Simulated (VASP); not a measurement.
# Al5Ga (P-62m) in VASP: a series of runs, part 2 of 2

VASP 6.6.1. Earlier steps stand in the parts before.

### 3 Single point, PBE

This run uses another cell than the first one, of 17.04 Å³/atom.

INCAR reads:

```
ALGO = Normal
EDIFF = 1E-6
ENCUT = 500
GGA = PE
GGA_COMPAT = F
ISIF = 2
ISMEAR = 0
LASPH = T
LCHARG = F
LREAL = F
LWAVE = F
NBANDS = 23
NELM = 120
PREC = Accurate
SIGMA = 0.2
```

KPOINTS reads:

```
k-points
0
Gamma
  4 4 4
```

POSCAR reads:

```
Al5Ga
1.0
    5.1280007912      0.0000000000      0.0000000000
   -2.5640003956      4.4409789558      0.0000000000
    0.0000000000      0.0000000000      4.4896151438
Al Ga
5 1
Direct
    0.3352881512      0.0000000000      0.5000000000
    0.6647118488      0.6647118488      0.5000000000
    0.0000000000      0.3352881512      0.5000000000
    0.3333333333      0.6666666667      0.0000000000
    0.6666666667      0.3333333333      0.0000000000
    0.0000000000      0.0000000000      0.0000000000
```

Potentials or basis: VASP PAW PBE potentials, release 64 (Al, Ga_d).

The run is started by

```
cat potpaw_PBE.64/Al/POTCAR potpaw_PBE.64/Ga_d/POTCAR > POTCAR
mpirun -np 1 vasp_std > vasp.out
```

OUTCAR:

```text
EDIFF = 1E-6
   ENCUT = 500
   GGA = PE
   ISIF = 2
   ISMEAR = 0
   LASPH = T
   LREAL = F
   NELM = 120
   PREC = Accurate

 ion  position               nearest neighbor table
   1  0.335  0.000  0.500-   4 2.82   4 2.82   5 2.82   5 2.82   6 2.83   6 2.83   2 2.95   3 2.95
                             2 2.95   3 2.95   3 2.98   2 2.98
   2  0.665  0.665  0.500-   5 2.82   5 2.82   4 2.82   4 2.82   6 2.83   6 2.83   1 2.95   1 2.95
                             3 2.95   3 2.95   3 2.98   1 2.98
   3  0.000  0.335  0.500-   5 2.82   5 2.82   4 2.82   4 2.82   6 2.83   6 2.83   1 2.95   1 2.95
                             2 2.95   2 2.95   2 2.98   1 2.98
   4  0.333  0.667  0.000-   1 2.82   1 2.82   3 2.82   3 2.82   2 2.82   2 2.82   5 2.96   6 2.96
                             5 2.96   6 2.96   6 2.96   5 2.96
   5  0.667  0.333  0.000-   3 2.82   3 2.82   1 2.82   1 2.82   2 2.82   2 2.82   4 2.96   4 2.96
                             6 2.96   6 2.96   6 2.96   4 2.96
   6  0.000  0.000  0.000-   2 2.83   3 2.83   2 2.83   3 2.83   1 2.83   1 2.83   5 2.96   4 2.96
                             4 2.96   5 2.96   5 2.96   4 2.96

  LATTYP: Found a hexagonal cell.
 ALAT       =     5.1280007912
 C/A-ratio  =     0.8755098384

  Lattice vectors:

 A1 = (   5.1280007912,   0.0000000000,   0.0000000000)
 A2 = (  -2.5640003956,   4.4409789558,   0.0000000000)
 A3 = (   0.0000000000,   0.0000000000,   4.4896151438)

Analysis of symmetry for initial positions (statically):
=====================================================================
 Subroutine PRICEL returns:
 Original cell was already a primitive cell.

 Routine SETGRP: Setting up the symmetry group for a
 hexagonal supercell.

 Subroutine GETGRP returns: Found 12 space group operations
 (whereof 12 operations were pure point group operations)
 out of a pool of 24 trial point group operations.

The static configuration has the point symmetry D_3h.

Analysis of symmetry for dynamics (positions and initial velocities):
=====================================================================
 Subroutine PRICEL returns:
[... 129 lines left out ...]
   GGA     = PE    functional components
   LHFCALC =     F    Hartree Fock is set to
   AEXX    =    0.0000 exact exchange contribution
   IVDW    =     0    specifies the selected vdW correction
   LEPSILON=     F    determine dielectric tensor
   LRPA    =     F    only Hartree local field effects (RPA)
 non-spin polarized calculation
 Gauss-broadening in eV      SIGMA  =   0.20
  energy-cutoff  :      500.00
  volume of cell :      102.24
 maximum number of plane-waves:      2610
 NGX is ok and might be reduce to    40
   NGX = 19   NGY = 19   NGZ = 17

 number of electron      27.9999993 magnetization

 Free energy of the ion-electron system (eV)
  ---------------------------------------------------
  ext. energy  EPLUGINS =         0.00000000
  ---------------------------------------------------
  free energy    TOTEN  =       -21.46225222 eV

  energy without entropy =      -21.42735999  energy(sigma->0) =      -21.44480611

 E-fermi :   7.4111     XC(G=0): -10.3234

 val. band max:        7.3978986499   @ k =   0.2500   0.0000   0.0000
 cond. band min:       7.4219508568   @ k =   0.2500   0.2500   0.0000
 fundamental gap:      0.0240522069
 Fermi energy:         7.4110988303

 k-point     1 :       0.0000    0.0000    0.0000
  band No.  band energies     occupation
      1      -7.3805      2.00000
      2      -7.3684      2.00000
      3      -7.3684      2.00000
      4      -7.3639      2.00000
      5      -7.3639      2.00000
      6      -3.6223      2.00000
[... 301 lines left out ...]
     22      13.5952      0.00000
     23      13.8305      0.00000

------------------------ aborting loop because EDIFF is reached ----------------------------------------

  FORCE on cell =-STRESS in cart. coord.  units (eV):
  Direction    XX          YY          ZZ          XY          YZ          ZX
  --------------------------------------------------------------------------------------
  -------------------------------------------------------------------------------------
  Total       -0.0734902     -0.0734902     -0.0991260      0.0000000     -0.0000000      0.0000000
  in kB       -1.1516063     -1.1516063     -1.5533240      0.0000000     -0.0000000      0.0000000
  external PRESSURE =      -1.2855122 kB  Pullay stress =       0.0000000 kB

 VOLUME and BASIS-vectors are now :
 -----------------------------------------------------------------------------
  energy-cutoff  :      500.00
  volume of cell :      102.24
      direct lattice vectors                 reciprocal lattice vectors
     5.128000791  0.000000000  0.000000000     0.195007770  0.112587789  0.000000000
    -2.564000396  4.440978956  0.000000000     0.000000000  0.225175577  0.000000000
     0.000000000  0.000000000  4.489615144     0.000000000  0.000000000  0.222736241

 POSITION                                       TOTAL-FORCE (eV/Angst)
 -----------------------------------------------------------------------------------
      1.71936      0.00000      2.24481        -0.003494     -0.000000      0.000000
      1.70432      2.95197      2.24481         0.001747      0.003026     -0.000000
     -0.85968      1.48901      2.24481         0.001747     -0.003026     -0.000000
     -0.00000      2.96065      0.00000         0.000000     -0.000000     -0.000000
      2.56400      1.48033      0.00000         0.000000      0.000000     -0.000000
      0.00000      0.00000      0.00000         0.000000      0.000000     -0.000000
 -----------------------------------------------------------------------------------
    total drift:                                0.000000      0.000000     -0.000000

  FREE ENERGIE OF THE ION-ELECTRON SYSTEM (eV)
  ---------------------------------------------------
  free  energy   TOTEN  =       -21.4622522210 eV

  energy  without entropy=      -21.4273599913  energy(sigma->0) =      -21.44480611
```

Run time: 20 s. Hardware: 1 thread of Intel Xeon 8481C, shared host; peak memory 0.23 GiB.

What came out:

```yaml
Free_energy: -21.4623 eV
Pressure: -0.1 GPa
Largest_force: 0.003 eV/Å
Band_gap_on_the_k_mesh: zero (bands 14 and 15 overlap by 4.40 eV)
```

Forces on the atoms (eV/Å):
```
Al  -0.003  0.000  0.000
Al   0.002  0.003  0.000
Al   0.002 -0.003  0.000
Al   0.000  0.000  0.000
Al   0.000  0.000  0.000
Ga   0.000  0.000  0.000
```

The gap in the log of VASP goes by the Fermi energy; the results here count the filled bands.